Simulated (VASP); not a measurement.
TaN: single point with r2SCAN

TaN:

```
Ta N
1.0
     2.93800    0.00000    0.00000
    -1.46900    2.54438    0.00000
     0.00000    0.00000    2.88300
Ta N
1 1
Cartesian
  0.0000 1.6772 1.4253
  0.0000 0.0000 0.0000
```

This cell differs from its parent crystal: all Ta atoms moved +0.025 Å, as atom 1 towards its neighbour atom 2 (N) at 2.226 Å.

* Program: VASP 6.6.1
* Task: single point
* Functional: r2SCAN
* Potentials or basis: VASP PAW PBE potentials, release 64 (Ta_pv, N)
* Cutoff: 520 eV
* k mesh: 18 × 18 × 16
* Occupations: gaussian, width 0.15 eV
* Spin: no spin polarisation
* Dipole correction: no
* Further INCAR settings: ALGO = Normal; EDIFF = 1e-06; NBANDS = 15

* Pressure: 1.5 GPa
* Largest force: 0.348 eV/Å
* Band gap on the k mesh: zero (bands 8 and 9 overlap by 0.42 eV)

Forces in eV/Å, atoms in the order of the input:
```
Ta   0.000  0.259  0.232
N    0.000 -0.259 -0.232
```

Stress tensor (GPa, compression positive):
```
0.91 0.00 0.00
0.00 1.36 0.12
0.00 0.12 2.20
```

Levels at points of the mesh, in eV from the Fermi level:
```tsv
k point	band 4	band 5	band 6	band 7	band 8	band 9	band 10	band 11	band 12	band 13
(0.00, 0.00, 0.00)	-18.79	-4.83	-4.80	-4.38	-3.11	2.49	3.69	3.85	4.23	4.28
(0.50, 0.00, 0.00)	-16.53	-8.57	-5.41	-3.66	-3.33	3.23	4.17	5.48	5.49	7.93
(0.00, 0.50, 0.00)	-16.48	-8.65	-5.50	-3.60	-3.38	3.25	4.16	5.45	5.70	7.92
(0.00, 0.00, 0.50)	-16.15	-9.70	-4.07	-3.85	-0.07	-0.06	2.41	3.47	3.81	8.90
(0.50, 0.00, 0.50)	-16.81	-7.64	-6.47	-5.95	-0.46	4.47	5.50	6.12	7.53	10.56
(0.00, 0.50, 0.50)	-16.87	-7.57	-6.38	-5.88	-0.58	4.50	5.50	6.13	7.41	10.58
```

Wall time 15 min on 1 thread of Intel(R) Xeon(R) Platinum 8259CL CPU @ 2.50GHz (Skylake/Cascade Lake), on a shared host, peak memory 0.53 GiB.

Caveat: the cell differs from its parent crystal (all Ta atoms moved +0.025 Å, as atom 1 towards its neighbour atom 2 (N) at 2.226 Å); the PAW data sets were made with another functional, which shifts forces and pressure a little; spin-orbit coupling is left out, which moves the levels of the heavy elements.
